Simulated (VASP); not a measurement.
# Fe (Im-3m) in VASP: notebook

Fe is run at these levels: r2SCAN; tasks: single point.

All numbers are computed with VASP 6.6.1; they aren't measurements. Logs are shortened: lines on timing, memory, paths and dates and some standing lists are left out, and cuts for length are marked.

### Step 1. The cell of the first run

The structure is cubic, space group Im-3m (No. 229). Conventional cell: a = 2.868 Å, b = 2.868 Å, c = 2.868 Å, α = 90.00°, β = 90.00°, γ = 90.00°. Within 3.3 Å of Fe (site symmetry m-3m) lie 14 Fe at 2.48 to 2.87 Å.

### Step 2. Single point, r2SCAN

Input file POSCAR:

```
Fe
1.0
   -1.4340100000      1.4340100000      1.4340100000
    1.4340100000     -1.4340100000      1.4340100000
    1.4340100000      1.4340100000     -1.4340100000
Fe
1
Direct
    0.0000000000      0.0000000000      0.0000000000
```

Input file INCAR.step1:

```
PREC = Accurate
ENCUT = 660
ISMEAR = 1
SIGMA = 0.15
LREAL = F
LASPH = T
NELM = 120
NBANDS = 10
GGA = PE
ALGO = Normal
EDIFF = 1E-5
LWAVE = T
LCHARG = F
GGA_COMPAT = F
```

Input file INCAR.step2:

```
PREC = Accurate
ENCUT = 660
EDIFF = 1E-6
ISMEAR = 1
SIGMA = 0.15
LREAL = F
LASPH = T
NELM = 120
ALGO = Normal
ISIF = 2
LWAVE = F
LCHARG = T
METAGGA = R2SCAN
LMIXTAU = T
LELF = T
LVHAR = T
NBANDS = 10
ISTART = 1
GGA_COMPAT = F
```

Input file KPOINTS:

```
regular mesh
0
Gamma
  12 12 12
```

Potentials or basis: VASP PAW PBE potentials, release 64 (Fe).

Command:

```console
$ cat potpaw_PBE.64/Fe/POTCAR > POTCAR
$ cp INCAR.step1 INCAR
$ mpirun -np 1 vasp_std > vasp.out
$ cp INCAR.step2 INCAR
$ mpirun -np 1 vasp_std > vasp.out
```

OUTCAR:

```text
PREC = Accurate
   ENCUT = 660
   EDIFF = 1E-6
   ISMEAR = 1
   LREAL = F
   LASPH = T
   NELM = 120
   ISIF = 2
   METAGGA = R2SCAN
   ISTART = 1

 ion  position               nearest neighbor table
   1  0.000  0.000  0.000-

  LATTYP: Found a body centered cubic cell.
 ALAT       =     2.8680200000

  Lattice vectors:

 A1 = (  -1.4340100000,   1.4340100000,   1.4340100000)
 A2 = (   1.4340100000,  -1.4340100000,   1.4340100000)
 A3 = (   1.4340100000,   1.4340100000,  -1.4340100000)

Analysis of symmetry for initial positions (statically):
=====================================================================
 Subroutine PRICEL returns:
 Original cell was already a primitive cell.

 Routine SETGRP: Setting up the symmetry group for a
 body centered cubic supercell.

 Subroutine GETGRP returns: Found 48 space group operations
 (whereof 48 operations were pure point group operations)
 out of a pool of 48 trial point group operations.

The static configuration has the point symmetry O_h .

Analysis of symmetry for dynamics (positions and initial velocities):
=====================================================================
 Subroutine PRICEL returns:
 Original cell was already a primitive cell.

 Routine SETGRP: Setting up the symmetry group for a
 body centered cubic supercell.

 Subroutine GETGRP returns: Found 48 space group operations
 (whereof 48 operations were pure point group operations)
 out of a pool of 48 trial point group operations.

The dynamic configuration has the point symmetry O_h .

 Subroutine INISYM returns: Found 48 space group operations
 (whereof 48 operations are pure point group operations),
 and found     1 'primitive' translations

----------------------------------------------------------------------------------------

                                     Primitive cell

  volume of cell :      11.7955

  direct lattice vectors                    reciprocal lattice vectors
    -1.434010000  1.434010000  1.434010000     0.000000000  0.348672603  0.348672603
     1.434010000 -1.434010000  1.434010000     0.348672603  0.000000000  0.348672603
     1.434010000  1.434010000 -1.434010000     0.348672603  0.348672603  0.000000000

  length of vectors
     2.483778179  2.483778179  2.483778179     0.493097525  0.493097525  0.493097525

  position of ions in fractional coordinates (direct lattice)
     0.000000000  0.000000000  0.000000000

  ion indices of the primitive-cell ions
   primitive index   ion index
                 1           1

----------------------------------------------------------------------------------------

 KPOINTS: regular mesh

Automatic generation of k-mesh.
 Grid dimensions read from file:
 generate k-points for:   12   12   12

 Generating k-lattice:

  Cartesian coordinates                     Fractional coordinates (reciprocal lattice)
     0.000000000  0.029056050  0.029056050     0.083333333  0.000000000  0.000000000
     0.029056050  0.000000000  0.029056050     0.000000000  0.083333333  0.000000000
     0.029056050  0.029056050  0.000000000     0.000000000  0.000000000  0.083333333

  Length of vectors
     0.041091460  0.041091460  0.041091460

  Shift w.r.t. Gamma in fractional coordinates (k-lattice)
     0.000000000  0.000000000  0.000000000

 Subroutine IBZKPT returns following result:
 ===========================================

 Found     72 irreducible k-points:

 Following reciprocal coordinates:
            Coordinates               Weight
  0.000000  0.000000  0.000000      1.000000
  0.083333  0.000000  0.000000     12.000000
  0.166667  0.000000  0.000000     12.000000
  0.250000  0.000000  0.000000     12.000000
  0.333333  0.000000  0.000000     12.000000
  0.416667  0.000000  0.000000     12.000000
[... 16 lines left out ...]
  0.333333  0.083333  0.083333     24.000000
  0.416667  0.083333  0.083333     12.000000
 [... further k-points ...]
   k-points           NKPTS =     72   k-points in BZ     NKDIM =     72   number of bands    NBANDS=     10
   number of dos      NEDOS =    301   number of ions     NIONS =      1
   total plane-waves  NPLWV =  13824
   dimension x,y,z NGX =    24 NGY =   24 NGZ =   24
   dimension x,y,z NGXF=    48 NGYF=   48 NGZF=   48
   ions per type =               1
   NGX,Y,Z   is equivalent  to a cutoff of  16.06, 16.06, 16.06 a.u.
   NGXF,Y,Z  is equivalent  to a cutoff of  32.13, 32.13, 32.13 a.u.
 SYSTEM =  unknown system
   PREC   = accura    normal or accurate (medium, high low for compatibility)
   ISTART =      1    job   : 0-new  1-cont  2-samecut
   ICHARG =      0    charge: 1-file 2-atom 10-const
   ISPIN  =      1    spin polarized calculation?
   LNONCOLLINEAR =      F non collinear calculations
   LSORBIT =      F    spin-orbit coupling
   LASPH  =      T    aspherical Exc in radial PAW
   ENCUT  =  660.0 eV  48.51 Ry    6.96 a.u.   5.20  5.20  5.20*2*pi/ulx,y,z
   NELM   =    120;   NELMIN=  2; NELMDL=  0     # of ELM steps
   EDIFF  = 0.1E-05   stopping-criterion for ELM
   LREAL  =      F    real-space projection
   EDIFFG = 0.1E-04   stopping-criterion for IOM
   NSW    =      0    number of steps for IOM
   IBRION =     -1    ionic relax: 0-MD 1-quasi-New 2-CG
   NFREE  =      0    steps in history (QN), initial steepest desc. (CG)
   ISIF   =      2    stress and relaxation
   ISYM   =      2    0-nonsym 1-usesym 2-fastsym
   POTIM  = 0.5000    time-step for ionic-motion
   TEBEG  =    0.0;   TEEND  =   0.0 temperature during run
   PSTRESS=    0.0 pullay stress
   NELECT =       8.0000    total number of electrons
   NUPDOWN=      -1.0000    fix difference up-down
   EMIN   =  10.00;   EMAX   =-10.00  energy-range for DOS
   EFERMI =   0.00;   METHOD = LEGACY
   ISMEAR =     1;   SIGMA  =   0.15  broadening in eV -4-tet -1-fermi 0-gaus
   EFERMI_NEDOS =   21; number of points for ismear=-14 and -15
   IALGO  =     38    algorithm
   IMIX   =      4    mixing-type and parameters
     AMIX     =   0.40;   BMIX     =  1.00
     AMIX_MAG =   1.60;   BMIX_MAG =  1.00
  volume/ion in A,a.u.               =      11.80        79.60
  Fermi-wavevector in a.u.,A,eV,Ry     =   1.438355  2.718096 28.148605  2.068864
  Thomas-Fermi vector in A             =   2.557331
   LORBIT       =      0    0 simple, 1 ext, 2 COOP (PROOUT), +10 PAW based schemes
   METAGGA = R2SCAN    functional components
   LHFCALC =     F    Hartree Fock is set to
   AEXX    =    0.0000 exact exchange contribution
   IVDW    =     0    specifies the selected vdW correction
   LEPSILON=     F    determine dielectric tensor
   LRPA    =     F    only Hartree local field effects (RPA)
 non-spin polarized calculation
 Methfessel and Paxton  Order N= 1 SIGMA  =   0.15
  energy-cutoff  :      660.00
  volume of cell :       11.80
 maximum number of plane-waves:       468
 NGX is ok and might be reduce to    24

 number of electron       7.9999999 magnetization

 Free energy of the ion-electron system (eV)
  ---------------------------------------------------
  ext. energy  EPLUGINS =         0.00000000
  ---------------------------------------------------
  free energy    TOTEN  =       -13.11265437 eV

  energy without entropy =      -13.11416666  energy(sigma->0) =      -13.11315847

 E-fermi :   5.3852     XC(G=0): -14.0631

 val. band max:        5.3835547857   @ k =  -0.2500   0.3333   0.0833
 cond. band min:       5.3951830708   @ k =   0.4167   0.0833   0.0833
 fundamental gap:      0.0116282852
 Fermi energy:         5.3851685324

 k-point     1 :       0.0000    0.0000    0.0000
  band No.  band energies     occupation
      1      -3.3157      2.00000
      2       3.7160      2.00000
      3       3.7160      2.00000
      4       3.7160      2.00000
      5       5.3997      0.83685
      6       5.3997      0.83684
      7      31.0184      0.00000
      8      31.0184      0.00000
      9      31.0184      0.00000
     10      36.0937      0.00000

 k-point     2 :       0.0833    0.0000    0.0000
  band No.  band energies     occupation
      1      -3.0244      2.00000
      2       3.6347      2.00000
      3       3.7050      2.00000
      4       3.8707      2.00000
      5       5.3184      1.67685
      6       5.4064      0.76320
      7      29.1350      0.00000
      8      30.5341      0.00000
      9      30.7664      0.00000
     10      35.4031      0.00000

 k-point     3 :       0.1667    0.0000    0.0000
  band No.  band energies     occupation
      1      -2.1878      2.00000
      2       3.4168      2.00000
      3       3.6381      2.00000
      4       4.3087      2.00000
      5       5.1718      2.06185
      6       5.4296      0.52198
      7      25.5030      0.00000
      8      29.0107      0.00000
      9      30.2511      0.00000
     10      32.7877      0.00000

 k-point     4 :       0.2500    0.0000    0.0000
  band No.  band energies     occupation
      1      -0.9545      2.00000
      2       3.1286      2.00000
      3       3.5384      2.00000
      4       4.9486      2.00031
      5       5.1315      2.03788
      6       5.4736      0.16932
      7      21.5275      0.00000
      8      27.1604      0.00000
      9      29.7676      0.00000
     10      30.2276      0.00000
[... 222 lines left out ...]
 k-point    22 :       0.2500    0.0833    0.0833
  band No.  band energies     occupation
      1       0.7237      2.00000
      2       2.7551      2.00000
      3       3.1991      2.00000
      4       5.2927      1.85480
      5       5.5303     -0.04281
      6       6.4822     -0.00000
      7      18.0328      0.00000
      8      22.5709      0.00000
      9      24.5421      0.00000
     10      32.9946      0.00000

 k-point    23 :       0.3333    0.0833    0.0833
  band No.  band energies     occupation
      1       1.2349      2.00000
      2       2.5774      2.00000
      3       3.8778      2.00000
      4       5.3642      1.23406
      5       5.5943     -0.06397
      6       7.5878     -0.00000
      7      14.7902      0.00000
      8      21.7855      0.00000
      9      23.4579      0.00000
     10      32.6936      0.00000

 k-point    24 :       0.4167    0.0833    0.0833
  band No.  band energies     occupation
      1       1.2960      2.00000
      2       2.5153      2.00000
      3       4.3289      2.00000
      4       5.3952      0.88728
      5       5.6171     -0.05113
      6       8.3650     -0.00000
      7      13.1940      0.00000
      8      21.5134      0.00000
      9      23.0788      0.00000
     10      32.5761      0.00000

 [... further k-points ...]

------------------------ aborting loop because EDIFF is reached ----------------------------------------

  FORCE on cell =-STRESS in cart. coord.  units (eV):
  Direction    XX          YY          ZZ          XY          YZ          ZX
  --------------------------------------------------------------------------------------
  -------------------------------------------------------------------------------------
  Total       -2.3268220     -2.3268220     -2.3268220     -0.0000000      0.0000000     -0.0000000
  in kB     -316.0510375   -316.0510375   -316.0510375     -0.0000000      0.0000000     -0.0000000
  external PRESSURE =    -316.0510375 kB  Pullay stress =       0.0000000 kB

 VOLUME and BASIS-vectors are now :
 -----------------------------------------------------------------------------
  energy-cutoff  :      660.00
  volume of cell :       11.80
      direct lattice vectors                 reciprocal lattice vectors
    -1.434010000  1.434010000  1.434010000     0.000000000  0.348672603  0.348672603
     1.434010000 -1.434010000  1.434010000     0.348672603  0.000000000  0.348672603
     1.434010000  1.434010000 -1.434010000     0.348672603  0.348672603  0.000000000

 POSITION                                       TOTAL-FORCE (eV/Angst)
 -----------------------------------------------------------------------------------
      0.00000      0.00000      0.00000         0.000000      0.000000     -0.000000
 -----------------------------------------------------------------------------------
    total drift:                               -0.000000      0.000000      0.000000

  FREE ENERGIE OF THE ION-ELECTRON SYSTEM (eV)
  ---------------------------------------------------
  free  energy   TOTEN  =       -13.1126543660 eV

  energy  without entropy=      -13.1141666631  energy(sigma->0) =      -13.11315847
```

Run time: 44 s. Hardware: 1 thread of Intel Xeon 8481C, shared host; peak memory 0.15 GiB.

Results:

- Free energy: -13.1127 eV
- Pressure: -31.6 GPa
- Band gap on the k mesh: zero (bands 4 and 5 overlap by 1.78 eV)

Caveat: the cell stands under tension; the PAW data sets were made with another functional, which shifts forces and pressure a little; the run has no spin polarisation. Spin polarisation is off, so any magnetic state and its effect on volume and gap are missing.

### Step 3. Single point, r2SCAN

POSCAR is that of step 2.

Input file INCAR.step1:

```
ALGO = Normal ; EDIFF = 1E-5
ENCUT = 660 ; GGA = PE
GGA_COMPAT = F ; ISMEAR = -1
LASPH = T ; LCHARG = F
LREAL = F ; LWAVE = T
NBANDS = 10 ; NELM = 120
PREC = Accurate ; SIGMA = 0.1
```

Input file INCAR.step2:

```
ALGO = Normal ; EDIFF = 1E-6
ENCUT = 660 ; GGA_COMPAT = F
ISIF = 2 ; ISMEAR = -1
ISTART = 1 ; LASPH = T
LCHARG = F ; LMIXTAU = T
LREAL = F ; LWAVE = F
METAGGA = R2SCAN ; NBANDS = 10
NELM = 120 ; PREC = Accurate
SIGMA = 0.1
```

Input file KPOINTS:

```
k-points
0
Gamma
  12 12 12
```

Potentials or basis: VASP PAW PBE potentials, release 64 (Fe).

Command:

```console
$ cat potpaw_PBE.64/Fe/POTCAR > POTCAR
$ cp INCAR.step1 INCAR
$ mpirun -np 1 vasp_std > vasp.out
$ cp INCAR.step2 INCAR
$ mpirun -np 1 vasp_std > vasp.out
```

OUTCAR:

```text
EDIFF = 1E-6
   ENCUT = 660
   ISIF = 2
   ISMEAR = -1
   ISTART = 1
   LASPH = T
   LREAL = F
   METAGGA = R2SCAN
   NELM = 120
   PREC = Accurate

 ion  position               nearest neighbor table
   1  0.000  0.000  0.000-

  LATTYP: Found a body centered cubic cell.
 ALAT       =     2.8680200000

  Lattice vectors:

 A1 = (  -1.4340100000,   1.4340100000,   1.4340100000)
 A2 = (   1.4340100000,  -1.4340100000,   1.4340100000)
 A3 = (   1.4340100000,   1.4340100000,  -1.4340100000)

Analysis of symmetry for initial positions (statically):
=====================================================================
 Subroutine PRICEL returns:
 Original cell was already a primitive cell.

 Routine SETGRP: Setting up the symmetry group for a
 body centered cubic supercell.

 Subroutine GETGRP returns: Found 48 space group operations
 (whereof 48 operations were pure point group operations)
 out of a pool of 48 trial point group operations.

The static configuration has the point symmetry O_h .
[... 162 lines left out ...]
 cond. band min:       5.3821036352   @ k =   0.2500   0.1667   0.0833
 fundamental gap:      0.0105206546
 Fermi energy:         5.3804513734

 k-point     1 :       0.0000    0.0000    0.0000
  band No.  band energies     occupation
      1      -3.3141      2.00000
      2       3.7344      2.00000
      3       3.7344      2.00000
      4       3.7344      2.00000
      5       5.4030      0.88773
      6       5.4030      0.88773
      7      31.0157      0.00000
      8      31.0157      0.00000
      9      31.0157      0.00000
     10      36.0988      0.00000
[... 287 lines left out ...]
 k-point    24 :       0.4167    0.0833    0.0833
  band No.  band energies     occupation
      1       1.3047      2.00000
      2       2.5312      2.00000
      3       4.3393      1.99994
      4       5.4027      0.88945
      5       5.6203      0.16662
      6       8.3772      0.00000
      7      13.2031      0.00000
      8      21.5173      0.00000
      9      23.0816      0.00000
     10      32.5778      0.00000

 [... further k-points ...]

------------------------ aborting loop because EDIFF is reached ----------------------------------------

  FORCE on cell =-STRESS in cart. coord.  units (eV):
  Direction    XX          YY          ZZ          XY          YZ          ZX
  --------------------------------------------------------------------------------------
  -------------------------------------------------------------------------------------
  Total       -2.2415673     -2.2415673     -2.2415673      0.0000000     -0.0000000      0.0000000
  in kB     -304.4709300   -304.4709300   -304.4709300      0.0000000     -0.0000000      0.0000000
  external PRESSURE =    -304.4709300 kB  Pullay stress =       0.0000000 kB

 VOLUME and BASIS-vectors are now :
 -----------------------------------------------------------------------------
  energy-cutoff  :      660.00
  volume of cell :       11.80
      direct lattice vectors                 reciprocal lattice vectors
    -1.434010000  1.434010000  1.434010000     0.000000000  0.348672603  0.348672603
     1.434010000 -1.434010000  1.434010000     0.348672603  0.000000000  0.348672603
     1.434010000  1.434010000 -1.434010000     0.348672603  0.348672603  0.000000000

 POSITION                                       TOTAL-FORCE (eV/Angst)
 -----------------------------------------------------------------------------------
      0.00000      0.00000      0.00000         0.000000      0.000000      0.000000
 -----------------------------------------------------------------------------------
    total drift:                               -0.000000      0.000000      0.000000

  FREE ENERGIE OF THE ION-ELECTRON SYSTEM (eV)
  ---------------------------------------------------
  free  energy   TOTEN  =       -13.1711575662 eV

  energy  without entropy=      -13.0554550075  energy(sigma->0) =      -13.11330629
```

Run time: 24 s. Hardware: 1 thread of Intel Xeon 8481C, shared host; peak memory 0.15 GiB.

Results:

- Free energy: -13.1712 eV
- Pressure: -30.4 GPa
- Band gap on the k mesh: zero (bands 4 and 5 overlap by 1.80 eV)

Caveat: the cell stands under tension; the PAW data sets were made with another functional, which shifts forces and pressure a little; the run has no spin polarisation. Spin polarisation is off, so any magnetic state and its effect on volume and gap are missing.
